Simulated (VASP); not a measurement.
# MgSe (v.bB) (F-43m) in VASP: single point with PBEsol

Aim: the single point of MgSe (v.bB) with PBEsol.

All numbers are computed with VASP 6.6.1; they aren't measurements. Logs are shortened: lines on timing, memory, paths and dates and some standing lists are left out, and cuts for length are marked.

## Step 1: The cell of the first run

Symmetry: F-43m, No. 216, cubic system. Conventional cell: a = 5.937 Å, b = 5.937 Å, c = 5.937 Å, α = 90.00°, β = 90.00°, γ = 90.00°. Within 3.4 Å of Mg (site symmetry -43m) lie 4 Se at 2.57 Å. Se (site symmetry -43m) has 4 Mg at 2.57 Å within 3.4 Å.

## Step 2: Single point, PBEsol

Input file INCAR:

```
ALGO = Normal ; EDIFF = 1E-6
ENCUT = 600 ; GGA = PS
GGA_COMPAT = False ; ISIF = 2
ISMEAR = 0 ; LASPH = True
LCHARG = False ; LREAL = False
LWAVE = False ; NBANDS = 11
NELM = 120 ; PREC = Accurate
SIGMA = 0.02
```

Input file KPOINTS:

```
k-points
0
Gamma
  8 8 8
```

Input file POSCAR:

```
MgSe
1.0
    0.0000000000      2.9684320693      2.9684320693
    2.9684320693      0.0000000000      2.9684320693
    2.9684320693      2.9684320693      0.0000000000
Mg Se
1 1
Direct
    0.0000000000      0.0000000000      0.0000000000
    0.2500000000      0.2500000000      0.2500000000
```

Potentials or basis: VASP PAW PBE potentials, release 64 (Mg, Se).

Command:

```console
$ cat potpaw_PBE.64/Mg/POTCAR potpaw_PBE.64/Se/POTCAR > POTCAR
$ mpirun -np 1 vasp_std > vasp.out
```

OUTCAR:

```text
EDIFF = 1E-6
   ENCUT = 600
   GGA = PS
   ISIF = 2
   ISMEAR = 0
   LASPH = True
   LREAL = False
   NELM = 120
   PREC = Accurate

 ion  position               nearest neighbor table
   1  0.000  0.000  0.000-   2 2.57   2 2.57   2 2.57   2 2.57
   2  0.250  0.250  0.250-   1 2.57   1 2.57   1 2.57   1 2.57

  LATTYP: Found a face centered cubic cell.
 ALAT       =     5.9368641386

  Lattice vectors:

 A1 = (   0.0000000000,   2.9684320693,   2.9684320693)
 A2 = (   2.9684320693,   0.0000000000,   2.9684320693)
 A3 = (   2.9684320693,   2.9684320693,   0.0000000000)

Analysis of symmetry for initial positions (statically):
=====================================================================
 Subroutine PRICEL returns:
 Original cell was already a primitive cell.

 Routine SETGRP: Setting up the symmetry group for a
 face centered cubic supercell.

 Subroutine GETGRP returns: Found 24 space group operations
 (whereof 24 operations were pure point group operations)
 out of a pool of 48 trial point group operations.

The static configuration has the point symmetry T_d .

Analysis of symmetry for dynamics (positions and initial velocities):
=====================================================================
 Subroutine PRICEL returns:
 Original cell was already a primitive cell.

 Routine SETGRP: Setting up the symmetry group for a
 face centered cubic supercell.

 Subroutine GETGRP returns: Found 24 space group operations
 (whereof 24 operations were pure point group operations)
 out of a pool of 48 trial point group operations.

The dynamic configuration has the point symmetry T_d .

 Subroutine INISYM returns: Found 24 space group operations
 (whereof 24 operations are pure point group operations),
 and found     1 'primitive' translations

----------------------------------------------------------------------------------------

                                     Primitive cell

  volume of cell :      52.3132

  direct lattice vectors                    reciprocal lattice vectors
     0.000000000  2.968432069  2.968432069    -0.168439091  0.168439091  0.168439091
     2.968432069  0.000000000  2.968432069     0.168439091 -0.168439091  0.168439091
     2.968432069  2.968432069  0.000000000     0.168439091  0.168439091 -0.168439091

  length of vectors
     4.197996891  4.197996891  4.197996891     0.291745064  0.291745064  0.291745064

  position of ions in fractional coordinates (direct lattice)
     0.000000000  0.000000000  0.000000000
     0.250000000  0.250000000  0.250000000

  ion indices of the primitive-cell ions
   primitive index   ion index
                 1           1
                 2           2

----------------------------------------------------------------------------------------

 KPOINTS: k-points

Automatic generation of k-mesh.
 Grid dimensions read from file:
 generate k-points for:    8    8    8

 Generating k-lattice:

  Cartesian coordinates                     Fractional coordinates (reciprocal lattice)
    -0.021054886  0.021054886  0.021054886     0.125000000  0.000000000  0.000000000
     0.021054886 -0.021054886  0.021054886     0.000000000  0.125000000  0.000000000
     0.021054886  0.021054886 -0.021054886     0.000000000  0.000000000  0.125000000

  Length of vectors
     0.036468133  0.036468133  0.036468133

  Shift w.r.t. Gamma in fractional coordinates (k-lattice)
     0.000000000  0.000000000  0.000000000

 Subroutine IBZKPT returns following result:
 ===========================================

 Found     29 irreducible k-points:

 Following reciprocal coordinates:
            Coordinates               Weight
  0.000000  0.000000  0.000000      1.000000
  0.125000  0.000000  0.000000      8.000000
  0.250000  0.000000  0.000000      8.000000
  0.375000  0.000000  0.000000      8.000000
  0.500000  0.000000  0.000000      4.000000
  0.125000  0.125000  0.000000      6.000000
[... 16 lines left out ...]
  0.500000  0.250000  0.125000     48.000000
 -0.375000  0.250000  0.125000     24.000000
 [... further k-points ...]
   k-points           NKPTS =     29   k-points in BZ     NKDIM =     29   number of bands    NBANDS=     11
   number of dos      NEDOS =    301   number of ions     NIONS =      2
   total plane-waves  NPLWV =  46656
   dimension x,y,z NGX =    36 NGY =   36 NGZ =   36
   dimension x,y,z NGXF=    72 NGYF=   72 NGZF=   72
   ions per type =               1   1
   NGX,Y,Z   is equivalent  to a cutoff of  14.26, 14.26, 14.26 a.u.
   NGXF,Y,Z  is equivalent  to a cutoff of  28.51, 28.51, 28.51 a.u.
 SYSTEM =  unknown system
   PREC   = accura    normal or accurate (medium, high low for compatibility)
   ISTART =      0    job   : 0-new  1-cont  2-samecut
   ICHARG =      2    charge: 1-file 2-atom 10-const
   ISPIN  =      1    spin polarized calculation?
   LNONCOLLINEAR =      F non collinear calculations
   LSORBIT =      F    spin-orbit coupling
   LASPH  =      T    aspherical Exc in radial PAW
   ENCUT  =  600.0 eV  44.10 Ry    6.64 a.u.   8.38  8.38  8.38*2*pi/ulx,y,z
   NELM   =    120;   NELMIN=  2; NELMDL= -5     # of ELM steps
   EDIFF  = 0.1E-05   stopping-criterion for ELM
   LREAL  =      F    real-space projection
[... 7 lines left out ...]
   TEBEG  =    0.0;   TEEND  =   0.0 temperature during run
   PSTRESS=    0.0 pullay stress
   NELECT =       8.0000    total number of electrons
   NUPDOWN=      -1.0000    fix difference up-down
   EMIN   =  10.00;   EMAX   =-10.00  energy-range for DOS
   EFERMI =   0.00;   METHOD = LEGACY
   ISMEAR =     0;   SIGMA  =   0.02  broadening in eV -4-tet -1-fermi 0-gaus
   EFERMI_NEDOS =   21; number of points for ismear=-14 and -15
   IALGO  =     38    algorithm
   IMIX   =      4    mixing-type and parameters
     AMIX     =   0.40;   BMIX     =  1.00
     AMIX_MAG =   1.60;   BMIX_MAG =  1.00
  volume/ion in A,a.u.               =      26.16       176.51
  Fermi-wavevector in a.u.,A,eV,Ry     =   0.875456  1.654372 10.427824  0.766423
  Thomas-Fermi vector in A             =   1.995129
   LORBIT       =      0    0 simple, 1 ext, 2 COOP (PROOUT), +10 PAW based schemes
   GGA     = PS    functional components
   LHFCALC =     F    Hartree Fock is set to
   AEXX    =    0.0000 exact exchange contribution
   IVDW    =     0    specifies the selected vdW correction
   LEPSILON=     F    determine dielectric tensor
   LRPA    =     F    only Hartree local field effects (RPA)
 non-spin polarized calculation
 Gauss-broadening in eV      SIGMA  =   0.02
  energy-cutoff  :      600.00
  volume of cell :       52.31
 maximum number of plane-waves:      1807
 NGX is ok and might be reduce to    36
   NGX = 17   NGY = 17   NGZ = 17

 number of electron       8.0000000 magnetization

 Free energy of the ion-electron system (eV)
  ---------------------------------------------------
  ext. energy  EPLUGINS =         0.00000000
  ---------------------------------------------------
  free energy    TOTEN  =        -8.00604603 eV

  energy without entropy =       -8.00604603  energy(sigma->0) =       -8.00604603

 E-fermi :   0.7133     XC(G=0):  -8.3733

 val. band max:        0.6099503490   @ k =   0.0000   0.0000   0.0000
 cond. band min:       3.1324200553   @ k =   0.0000   0.0000   0.0000
 fundamental gap:      2.5224697063
 Fermi energy:         0.7132782946

 k-point     1 :       0.0000    0.0000    0.0000
  band No.  band energies     occupation
      1     -11.0303      2.00000
      2       0.6100      2.00000
      3       0.6100      2.00000
      4       0.6100      2.00000
      5       3.1324      0.00000
      6       7.6793      0.00000
      7       7.6793      0.00000
      8       7.6793      0.00000
      9      10.8690      0.00000
     10      10.8690      0.00000
     11      12.1808      0.00000

 k-point     2 :       0.1250    0.0000    0.0000
  band No.  band energies     occupation
      1     -10.9562      2.00000
      2      -0.1859      2.00000
      3       0.5488      2.00000
      4       0.5488      2.00000
      5       3.8901      0.00000
      6       7.5071      0.00000
      7       7.8551      0.00000
      8       7.8551      0.00000
      9      10.3051      0.00000
     10      10.3051      0.00000
     11      12.1439      0.00000

 k-point     3 :       0.2500    0.0000    0.0000
  band No.  band energies     occupation
      1     -10.7660      2.00000
      2      -1.4040      2.00000
      3       0.4118      2.00000
      4       0.4118      2.00000
      5       4.6991      0.00000
      6       7.7041      0.00000
      7       7.9311      0.00000
      8       7.9311      0.00000
      9      10.2831      0.00000
     10      10.2831      0.00000
     11      11.3349      0.00000

 k-point     4 :       0.3750    0.0000    0.0000
  band No.  band energies     occupation
      1     -10.5562      2.00000
      2      -2.3149      2.00000
      3       0.2877      2.00000
      4       0.2877      2.00000
      5       4.8000      0.00000
      6       7.6271      0.00000
      7       7.6271      0.00000
      8       8.4127      0.00000
      9      11.3692      0.00000
     10      11.5390      0.00000
     11      11.5390      0.00000

 k-point     5 :       0.5000    0.0000    0.0000
  band No.  band energies     occupation
      1     -10.4624      2.00000
      2      -2.6523      2.00000
      3       0.2395      2.00000
      4       0.2395      2.00000
      5       4.7551      0.00000
      6       7.4725      0.00000
      7       7.4725      0.00000
      8       8.6385      0.00000
      9      12.0750      0.00000
     10      13.3889      0.00000
     11      13.3889      0.00000

 k-point     6 :       0.1250    0.1250    0.0000
  band No.  band energies     occupation
      1     -10.9316      2.00000
      2      -0.1983      2.00000
      3       0.4065      2.00000
      4       0.4065      2.00000
      5       4.1615      0.00000
      6       7.0896      0.00000
      7       8.1276      0.00000
      8       8.1276      0.00000
      9       9.2721      0.00000
     10      11.1217      0.00000
     11      13.1452      0.00000

 k-point     7 :       0.2500    0.1250    0.0000
  band No.  band energies     occupation
      1     -10.7798      2.00000
      2      -1.1069      2.00000
      3       0.2223      2.00000
      4       0.2560      2.00000
      5       4.9827      0.00000
      6       6.8612      0.00000
      7       7.9536      0.00000
      8       8.4566      0.00000
      9       9.3219      0.00000
     10      11.1958      0.00000
     11      12.5949      0.00000

 k-point     8 :       0.3750    0.1250    0.0000
  band No.  band energies     occupation
      1     -10.5742      2.00000
      2      -2.0168      2.00000
      3       0.0250      2.00000
      4       0.1044      2.00000
      5       5.2869      0.00000
      6       7.0155      0.00000
      7       7.9222      0.00000
      8       8.2523      0.00000
      9      10.5248      0.00000
     10      12.1739      0.00000
     11      12.2230      0.00000
[... 141 lines left out ...]
 k-point    19 :       0.5000    0.3750    0.0000
  band No.  band energies     occupation
      1     -10.3068      2.00000
      2      -2.2330      2.00000
      3      -0.7717      2.00000
      4      -0.4230      2.00000
      5       4.3184      0.00000
      6       5.8938      0.00000
      7       9.9871      0.00000
      8      10.7700      0.00000
      9      11.4976      0.00000
     10      13.6561      0.00000
     11      14.3657      0.00000

 k-point    20 :      -0.3750    0.3750    0.0000
  band No.  band energies     occupation
      1     -10.2892      2.00000
      2      -2.0584      2.00000
      3      -1.3684      2.00000
      4      -0.2854      2.00000
      5       4.7876      0.00000
      6       6.9288      0.00000
      7       9.6347      0.00000
      8       9.9946      0.00000
      9      10.2331      0.00000
     10      11.9273      0.00000
     11      15.5514      0.00000

 k-point    21 :       0.5000    0.5000    0.0000
  band No.  band energies     occupation
      1     -10.2774      2.00000
      2      -2.3671      2.00000
      3      -0.5170      2.00000
      4      -0.5170      2.00000
      5       3.8944      0.00000
      6       5.4288      0.00000
      7      11.2478      0.00000
      8      11.8137      0.00000
      9      11.8137      0.00000
     10      14.2002      0.00000
     11      14.2002      0.00000

 k-point    22 :       0.3750    0.2500    0.1250
  band No.  band energies     occupation
      1     -10.6193      2.00000
      2      -1.6204      2.00000
      3      -0.3195      2.00000
      4       0.1836      2.00000
      5       5.6170      0.00000
      6       6.6409      0.00000
      7       7.4774      0.00000
      8       8.9723      0.00000
      9       9.6199      0.00000
     10      12.1805      0.00000
     11      13.7715      0.00000

 k-point    23 :       0.5000    0.2500    0.1250
  band No.  band energies     occupation
      1     -10.4458      2.00000
      2      -2.1100      2.00000
      3      -0.6937      2.00000
      4      -0.0084      2.00000
      5       5.8915      0.00000
      6       6.5792      0.00000
      7       7.7877      0.00000
      8       8.9196      0.00000
      9      10.6696      0.00000
     10      12.7554      0.00000
     11      13.6998      0.00000

 k-point    24 :      -0.3750    0.2500    0.1250
  band No.  band energies     occupation
      1     -10.3695      2.00000
      2      -2.3166      2.00000
      3      -0.8066      2.00000
      4      -0.1093      2.00000
      5       5.9561      0.00000
      6       6.3334      0.00000
      7       8.6522      0.00000
      8       8.8735      0.00000
      9      10.8105      0.00000
     10      12.4274      0.00000
     11      14.0034      0.00000

 [... further k-points ...]
[... 5 lines left out ...]
  --------------------------------------------------------------------------------------
  -------------------------------------------------------------------------------------
  Total        0.0009335      0.0009335      0.0009335      0.0000000      0.0000000     -0.0000000
  in kB        0.0285903      0.0285903      0.0285903      0.0000000      0.0000000     -0.0000000
  external PRESSURE =       0.0285903 kB  Pullay stress =       0.0000000 kB

 VOLUME and BASIS-vectors are now :
 -----------------------------------------------------------------------------
  energy-cutoff  :      600.00
  volume of cell :       52.31
      direct lattice vectors                 reciprocal lattice vectors
     0.000000000  2.968432069  2.968432069    -0.168439091  0.168439091  0.168439091
     2.968432069  0.000000000  2.968432069     0.168439091 -0.168439091  0.168439091
     2.968432069  2.968432069  0.000000000     0.168439091  0.168439091 -0.168439091

 POSITION                                       TOTAL-FORCE (eV/Angst)
 -----------------------------------------------------------------------------------
      0.00000      0.00000      0.00000         0.000000      0.000000      0.000000
      1.48422      1.48422      1.48422        -0.000000     -0.000000     -0.000000
 -----------------------------------------------------------------------------------
    total drift:                                0.000000      0.000000      0.000000

  FREE ENERGIE OF THE ION-ELECTRON SYSTEM (eV)
  ---------------------------------------------------
  free  energy   TOTEN  =        -8.0060460275 eV

  energy  without entropy=       -8.0060460275  energy(sigma->0) =       -8.00604603
```

Run time: 18 s. Hardware: 1 thread of Intel Xeon Platinum 8488C (Sapphire Rapids), shared host; peak memory 0.21 GiB.

Results:

```
Free energy            : -8.0060 eV
Pressure               : 0.0 GPa
Band gap on the k mesh : 2.52 eV, direct
```

Levels at points of the mesh, in eV from the valence-band top:
```csv
k point,band 1,band 2,band 3,band 4,band 5,band 6,band 7,band 8,band 9
"(0.00, 0.00, 0.00)",-11.64,0.00,0.00,0.00,2.52,7.07,7.07,7.07,10.26
"(0.50, 0.00, 0.00)",-11.07,-3.26,-0.37,-0.37,4.15,6.86,6.86,8.03,11.46
"(0.50, 0.50, 0.00)",-10.89,-2.98,-1.13,-1.13,3.28,4.82,10.64,11.20,11.20
```

Caveat: the PAW data sets were made with another functional, which shifts forces and pressure a little. Expect the measured gap to be larger: semilocal functionals such as PBEsol lack the derivative discontinuity.
